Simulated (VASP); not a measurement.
## Dy2B: single point with PBE

Dy2B:

```
Dy B
1.0
     3.26694    0.00000    0.00000
    -1.63347    2.82925    0.00000
     0.00000    0.00000    6.21403
Dy B
2 1
Direct
  0.66667 0.33333 0.75423
  0.33333 0.66667 0.24577
  0.00000 0.00000 0.00000
```

The cell was generated, and may not be a known phase.

```json
{"Program": "VASP 6.6.1", "Task": "single point", "Functional": "PBE", "Potentials or basis": "VASP PAW PBE potentials, release 64 (Dy_3, B), 4f in core", "Cutoff": "500 eV", "k mesh": "6 × 6 × 4", "Occupations": "gaussian, width 0.1 eV", "Spin": "no spin polarisation"}
```

- Pressure: 18.9 GPa
- Largest force: 1.038 eV/Å
- Band gap on the k mesh: zero (an odd number of electrons rules out a gap without spin polarisation)

Forces in eV/Å, atoms in the order of the input:
```
Dy   0.000  0.000 -1.038
Dy   0.000  0.000  1.038
B    0.000  0.000  0.000
```

Stress tensor (GPa, compression positive):
```
20.09  0.00  0.00
 0.00 20.09  0.00
 0.00  0.00 16.48
```

Levels at points of the mesh, in eV from the Fermi level:
| k point | band 7 | band 8 | band 9 | band 10 | band 11 | band 12 | band 13 | band 14 |
| --- | --- | --- | --- | --- | --- | --- | --- | --- |
| (0.00, 0.00, 0.00) | -7.75 | -3.83 | -1.54 | 0.24 | 0.24 | 0.66 | 2.66 | 2.66 |
| (0.50, 0.00, 0.00) | -5.74 | -3.44 | -1.83 | -1.56 | -0.15 | 0.32 | 1.26 | 3.80 |
| (0.00, 0.00, 0.50) | -7.21 | -4.71 | -0.58 | -0.44 | 0.14 | 0.14 | 2.40 | 2.40 |
| (0.50, 0.00, 0.50) | -5.88 | -3.54 | -2.07 | -0.75 | 0.13 | 0.72 | 0.91 | 2.96 |

Wall time 20 s on 1 thread of Intel Xeon 8259CL, on a shared host, peak memory 0.18 GiB.

Caveat: the k points lie up to 0.37 Å⁻¹ apart, too coarse for converged energies and pressures of a metal; spin-orbit coupling is left out, which moves the levels of the heavy elements; the 4f electrons are frozen in the core, so they carry no moment and show no levels; forces of over 1 eV/Å act on the atoms, so gaps and moduli don't describe the material at rest. Spin polarisation is off, so any magnetic state and its effect on volume and gap are missing.
